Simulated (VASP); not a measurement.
Write the native input for VASP 6.6.1 that does the following.

- Task: single point
- Functional: PBE
- Potentials or basis: VASP PAW PBE potentials, release 64 (Zn, O)
- Cutoff: 600 eV
- k mesh: 4 × 4 × 4
- Occupations: gaussian, width 0.2 eV
- Spin: no spin polarisation
- Dipole correction: no
- Further INCAR settings: ALGO = Normal; EDIFF = 1e-06; NBANDS = 48

The structure of Zn6O lies in POSCAR:

```
Zn6O
1.0
   -3.3907740322      3.3907740322      3.3907740322
    3.3907740322     -3.3907740322      3.3907740322
    3.3907740322      3.3907740322     -3.3907740322
Zn O
6 1
Direct
    0.5000000000      0.1789893917      0.6789893917
    0.5000000000      0.8210106083      0.3210106083
    0.6789893917      0.5000000000      0.1789893917
    0.3210106083      0.5000000000      0.8210106083
    0.1789893917      0.6789893917      0.5000000000
    0.8210106083      0.3210106083      0.5000000000
    0.0000000000      0.0000000000      0.0000000000
```

The cell was generated, and may not be a known phase.

These files were run (other wordings do the same):

INCAR

```
SYSTEM = Zn6O
PREC     = Accurate       ! precision mode
ENCUT    = 600            ! plane-wave cutoff, eV
EDIFF    = 1E-6           ! SCF threshold, eV
ISMEAR   = 0              ! smearing method
SIGMA    = 0.2            ! smearing width, eV
LREAL    = .False.        ! projectors in reciprocal space
LASPH    = .True.         ! aspherical terms in the spheres
NELM     = 120            ! most SCF steps
ALGO     = Normal         ! electronic algorithm
ISIF     = 2              ! what is computed and relaxed
LWAVE    = .False.        ! write WAVECAR
LCHARG   = .False.        ! write CHGCAR
GGA      = PE             ! functional
NBANDS   = 48             ! bands
GGA_COMPAT= .False.
```

KPOINTS

```
Automatic mesh
0
Gamma
  4 4 4
  0 0 0
```

Potentials or basis: VASP PAW PBE potentials, release 64 (Zn, O).

Run with:

```sh
$ cat potpaw_PBE.64/Zn/POTCAR potpaw_PBE.64/O/POTCAR > POTCAR
$ mpirun -np 1 vasp_std > vasp.out
```

It gave:

* Pressure: 0.6 GPa
* Largest force: 0.009 eV/Å
* Band gap on the k mesh: zero (bands 39 and 40 overlap by 0.97 eV)

Run time: 95 s on 1 thread of Intel Xeon 8481C (shared host), peak memory 0.34 GiB.
